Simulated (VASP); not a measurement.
# MgO (P6_3mc) in VASP: a series of runs, part 2 of 2

VASP 6.6.1.

### 4 Single point, PBE

Input file INCAR:

```
SYSTEM = MgO
PREC = Accurate
ENCUT = 600
EDIFF = 1E-6
ISMEAR = 0
SIGMA = 0.01
LREAL = .False.
LASPH = .True.
NELM = 120
ALGO = Normal
ISIF = 2
LWAVE = .False.
LCHARG = .False.
GGA = PE
NBANDS = 16
GGA_COMPAT = .False.
```

Input file KPOINTS:

```
Automatic mesh
0
Gamma
  6 6 4
  0 0 0
```

Input file POSCAR:

```
MgO
1.0
    3.2882172536      0.0000000000      0.0000000000
   -1.6441086268      2.8476796748      0.0000000000
    0.0000000000      0.0000000000      5.0343661375
Mg O
2 2
Direct
    0.3333333333      0.6666666667     -0.0098385294
    0.6666666667      0.3333333333      0.4901614706
    0.3333333333      0.6666666667      0.3848385294
    0.6666666667      0.3333333333      0.8848385294
```

Potentials or basis: VASP PAW PBE potentials, release 64 (Mg, O).

On the command line:

```
cat potpaw_PBE.64/Mg/POTCAR potpaw_PBE.64/O/POTCAR > POTCAR
mpirun -np 1 vasp_std > vasp.out
```

OUTCAR:

```text
SYSTEM = MgO
   PREC = Accurate
   ENCUT = 600
   EDIFF = 1E-6
   ISMEAR = 0
   LREAL = .False.
   LASPH = .True.
   NELM = 120
   ISIF = 2
   GGA = PE

 ion  position               nearest neighbor table
   1  0.333  0.667  0.990-   4 1.97   4 1.97   4 1.97   3 1.99   2 3.15   2 3.15   2 3.15   2 3.15
                             2 3.15   2 3.15
   2  0.667  0.333  0.490-   3 1.97   3 1.97   3 1.97   4 1.99   1 3.15   1 3.15   1 3.15   1 3.15
                             1 3.15   1 3.15
   3  0.333  0.667  0.385-   2 1.97   2 1.97   2 1.97   1 1.99
   4  0.667  0.333  0.885-   1 1.97   1 1.97   1 1.97   2 1.99

  LATTYP: Found a hexagonal cell.
 ALAT       =     3.2882172536
 C/A-ratio  =     1.5310320910

  Lattice vectors:

 A1 = (   3.2882172536,   0.0000000000,   0.0000000000)
 A2 = (  -1.6441086268,   2.8476796748,   0.0000000000)
 A3 = (   0.0000000000,   0.0000000000,   5.0343661375)

Analysis of symmetry for initial positions (statically):
=====================================================================
 Subroutine PRICEL returns:
 Original cell was already a primitive cell.

 Routine SETGRP: Setting up the symmetry group for a
 hexagonal supercell.

 Subroutine GETGRP returns: Found 12 space group operations
 (whereof  6 operations were pure point group operations)
 out of a pool of 24 trial point group operations.

The static configuration has the point symmetry C_3v.
 The point group associated with its full space group is C_6v.

Analysis of symmetry for dynamics (positions and initial velocities):
=====================================================================
 Subroutine PRICEL returns:
 Original cell was already a primitive cell.

 Routine SETGRP: Setting up the symmetry group for a
 hexagonal supercell.

 Subroutine GETGRP returns: Found 12 space group operations
 (whereof  6 operations were pure point group operations)
 out of a pool of 24 trial point group operations.

[... 121 lines left out ...]
     AMIX_MAG =   1.60;   BMIX_MAG =  1.00
  volume/ion in A,a.u.               =      11.79        79.53
  Fermi-wavevector in a.u.,A,eV,Ry     =   1.141956  2.157984 17.742859  1.304063
  Thomas-Fermi vector in A             =   2.278655
   LORBIT       =      0    0 simple, 1 ext, 2 COOP (PROOUT), +10 PAW based schemes
   GGA     = PE    functional components
   LHFCALC =     F    Hartree Fock is set to
   AEXX    =    0.0000 exact exchange contribution
   IVDW    =     0    specifies the selected vdW correction
   LEPSILON=     F    determine dielectric tensor
   LRPA    =     F    only Hartree local field effects (RPA)
 non-spin polarized calculation
 Gauss-broadening in eV      SIGMA  =   0.01
  energy-cutoff  :      600.00
  volume of cell :       47.14
 maximum number of plane-waves:      1604
 NGX is ok and might be reduce to    28
   NGX = 13   NGY = 13   NGZ = 21

 number of electron      15.9999997 magnetization

 Free energy of the ion-electron system (eV)
  ---------------------------------------------------
  ext. energy  EPLUGINS =         0.00000000
  ---------------------------------------------------
  free energy    TOTEN  =       -23.52467521 eV

  energy without entropy =      -23.52467521  energy(sigma->0) =      -23.52467521

 E-fermi :   1.1804     XC(G=0):  -9.7484

 val. band max:        1.0965188483   @ k =   0.0000   0.0000   0.0000
 cond. band min:       4.6368820053   @ k =   0.0000   0.0000   0.0000
 fundamental gap:      3.5403631570
 Fermi energy:         1.1803691679

 k-point     1 :       0.0000    0.0000    0.0000
  band No.  band energies     occupation
      1     -15.1167      2.00000
      2     -14.3304      2.00000
      3      -2.1526      2.00000
      4       0.4190      2.00000
      5       0.4190      2.00000
      6       0.7318      2.00000
[... 376 lines left out ...]
      3      -1.4615      2.00000
      4      -1.4615      2.00000
      5      -0.9686      2.00000
      6      -0.9686      2.00000
[... 8 lines left out ...]
     15      17.0434      0.00000
     16      17.0434      0.00000

------------------------ aborting loop because EDIFF is reached ----------------------------------------

  FORCE on cell =-STRESS in cart. coord.  units (eV):
  Direction    XX          YY          ZZ          XY          YZ          ZX
  --------------------------------------------------------------------------------------
  -------------------------------------------------------------------------------------
  Total        0.9808645      0.9808645      0.9619384     -0.0000000      0.0000000      0.0000000
  in kB       33.3367417     33.3367417     32.6934990     -0.0000000      0.0000000      0.0000000
  external PRESSURE =      33.1223275 kB  Pullay stress =       0.0000000 kB

 VOLUME and BASIS-vectors are now :
 -----------------------------------------------------------------------------
  energy-cutoff  :      600.00
  volume of cell :       47.14
      direct lattice vectors                 reciprocal lattice vectors
     3.288217254  0.000000000  0.000000000     0.304116159  0.175581546  0.000000000
    -1.644108627  2.847679675  0.000000000     0.000000000  0.351163092  0.000000000
     0.000000000  0.000000000  5.034366138     0.000000000  0.000000000  0.198634738

 POSITION                                       TOTAL-FORCE (eV/Angst)
 -----------------------------------------------------------------------------------
     -0.00000      1.89845      4.98484         0.000000     -0.000000     -0.015027
      1.64411      0.94923      2.46765         0.000000      0.000000     -0.015027
     -0.00000      1.89845      1.93742         0.000000     -0.000000      0.015027
      1.64411      0.94923      4.45460        -0.000000      0.000000      0.015027
 -----------------------------------------------------------------------------------
    total drift:                               -0.000000      0.000000      0.002786

  FREE ENERGIE OF THE ION-ELECTRON SYSTEM (eV)
  ---------------------------------------------------
  free  energy   TOTEN  =       -23.5246752097 eV

  energy  without entropy=      -23.5246752097  energy(sigma->0) =      -23.52467521
```

stdout:

```text
POSCAR found type information on POSCAR MgO
 POSCAR found :  2 types and       4 ions
 scaLAPACK will be used
 LDA part: xc-table for (Slater+PW92), standard interpolation
 POSCAR, INCAR and KPOINTS ok, starting setup
 FFT: planning ... GRIDC
 FFT: planning ... GRID_SOFT
 FFT: planning ... GRID
 WAVECAR not read
 entering main loop
```

It took 32 s on 1 thread of Intel Xeon 8259CL, shared host; peak memory 0.18 GiB.

Results:

- Free energy: -23.5247 eV
- Pressure: 3.3 GPa
- Largest force: 0.015 eV/Å
- Band gap on the k mesh: 3.54 eV

Forces in eV/Å, atoms in the order of the input:
```
Mg   0.000  0.000 -0.015
Mg   0.000  0.000 -0.015
O    0.000  0.000  0.015
O    0.000  0.000  0.015
```

Levels at points of the mesh, in eV from the valence-band top:
```
           k point  band 5  band 6  band 7  band 8  band 9  band 10  band 11  band 12
(0.00, 0.00, 0.00)   -0.68   -0.36   -0.36    0.00    3.54     8.57    10.31    14.29
(0.50, 0.00, 0.00)   -1.70   -1.21   -0.79   -0.46    7.87     8.08     9.30    10.79
(0.00, 0.00, 0.50)   -0.52   -0.52   -0.52   -0.52    6.02     6.02    13.19    13.19
(0.50, 0.00, 0.50)   -0.86   -0.86   -0.69   -0.69    7.43     7.43    10.87    10.87
```

Caveat: the cell stands under pressure.

### 5 Summary

| level | k mesh | gap on the mesh (eV) | pressure (GPa) | largest force (eV/Å) |
| --- | --- | --- | --- | --- |
| PBE | 6 × 6 × 2 | 3.54 | 3.3 | 0.01 |
| PBEsol | 6 × 6 × 2 | 3.42 | 0.4 | 0.01 |
| PBE | 6 × 6 × 4 | 3.54 | 3.3 | 0.02 |

Alike in all rows: task single point; potentials or basis VASP PAW PBE potentials, release 64 (Mg, O); no spin polarisation; cell as given; cutoff (eV) 600; smearing gaussian 0.01 eV.

Caveats: some runs use coarse meshes; the PAW data sets were made with another functional, which shifts forces and pressure a little (at least some runs); the cell stands under pressure (at least some runs).

Absolute energies hang on the potentials; compare differences alone.
